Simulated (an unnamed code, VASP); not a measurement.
## One calculation of Si, two programs

```
Si
1.0
     4.03683    0.00000    0.00000
    -2.01841    3.49600    0.00000
     0.00000    0.00000    2.60060
Si
2
Direct
  0.33333 0.66667 0.50000
  0.66667 0.33333 0.50000
```

Alike in both runs: task single point; functional HSE06; k mesh 4 × 4 × 5; occupations fermi-dirac, width 0.05 eV; no spin polarisation.

```csv
,VASP,unnamed code
version,VASP 6.6.1,unnamed code
potentials or method,"VASP PAW PBE potentials, release 64 (Si)",unnamed-code PAW
plane-wave cutoff (eV),520,420
valence electrons in the cell,8,8
```

The unnamed code gave:

| Quantity | Value |
| --- | --- |
| gap on the k mesh at the Fermi level (eV) | none |
| pressure (GPa) | 3.4 |
| traceless stress, the component that is largest in VASP (GPa) | -10.03 |

Q: Estimate VASP's values.

A: gap on the k mesh at the Fermi level (eV): none; pressure (GPa): 3.0; traceless stress, the component that is largest in VASP (GPa): -9.94.

A gap of «none» marks a metal or a gap that the smearing closes.

The k mesh is coarse, so the values compare programs but aren't converged.

How long it took:

- unnamed code: 5.2 s of wall time on 2 threads of an Intel Xeon at 2.7 GHz, started by `dft run input.yaml --threads 2 --pin off --max-ram 5632MiB --backend cpu --events-out ev --progress --plain --runs-dir out`.

Each run was timed once on a shared host, so it is rough. A time includes anything else that the run computed. The unnamed code was a development build.
